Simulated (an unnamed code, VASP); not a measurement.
One calculation of Y, two programs

The input INCAR:

```
PREC = Accurate ; ENCUT = 520
EDIFF = 1E-8 ; ISMEAR = -1
SIGMA = 0.05 ; LREAL = F
LASPH = T ; NELM = 60
ALGO = Normal ; ISIF = 2
LWAVE = F ; LCHARG = F
GGA = CA ; LEFG = T
NBANDS = 12
```

Contents of KPOINTS:

```
regular mesh
0
Gamma
  13 13 13
```

The input POSCAR:

```
Y
1.0
   -0.0248500000      2.4725750000      2.4725750000
    2.4725750000     -0.0248500000      2.4725750000
    2.4725750000      2.4725750000     -0.0248500000
Y
1
Direct
    0.0000000000      0.0000000000      0.0000000000
```

Input for the unnamed code:

```yaml
crystal:
  lattice:
    - [-0.02485, 2.472575, 2.472575]
    - [2.472575, -0.02485, 2.472575]
    - [2.472575, 2.472575, -0.02485]
  atoms:
    - { symbol: "Y", position: [0.0, 0.0, 0.0] }
kpoints:
  mp_grid: { grid: [13, 13, 13] }
scf:
  occupations: { method: fermi_dirac, width: 0.05 }
hamiltonian:
  xc: lda
  pseudopotentials: { kind: all_electron, datasets: crystal }
output:
  forces: true
  stress: true
  eigenvalues: true
  efg: { contact_densities: true }
```

Change from the starting cell: equal xy, yz and zx shear strains of -1 %, crystal datasets.

Alike in both runs: task electric field gradients; functional LDA; k mesh 13 × 13 × 13; occupations fermi-dirac, width 0.05 eV; no spin polarisation.

```csv
,VASP,unnamed code
version,VASP 6.6.1,unnamed code
potentials or method,"VASP PAW LDA potentials, release 64 (Y_sv), cutoff 520 eV","all-electron PAW with datasets made for the crystal, scalar-relativistic"
```

|  | VASP | unnamed code | unnamed code less VASP |
| --- | --- | --- | --- |
| pressure (GPa) | -1.9 | -1.7 | +0.13 |
| traceless stress, the component that is largest in VASP (GPa) | 0.33 | 0.33 | +0.001 |
| size of Vzz on the site where it differs most (V/Å²) | 6.9 | 7.0 | +0.18 |

LDA's correlation is that of Perdew and Zunger in VASP and of Perdew and Wang (1992) in the unnamed code. The unnamed code ran all-electron here, and VASP with PAW potentials.

Cost of the runs:

|  | unnamed code | VASP |
| --- | --- | --- |
| wall time | 8.3 s | not given |
| run on | 1 thread | 1 core |
| processor | Arm Neoverse V2 | AMD EPYC 9R45 (Zen 5) |
| launch command | `dft run input.yaml --threads 1 --pin off --max-ram 3072MiB --backend cpu --events-out ev --progress --plain --runs-dir out` | `mpirun -np 1 vasp_std > vasp.out` |

Each run was timed once on a host shared with other jobs, which can slow it. A run may also have computed things that aren't shown. The unnamed code was a development build.
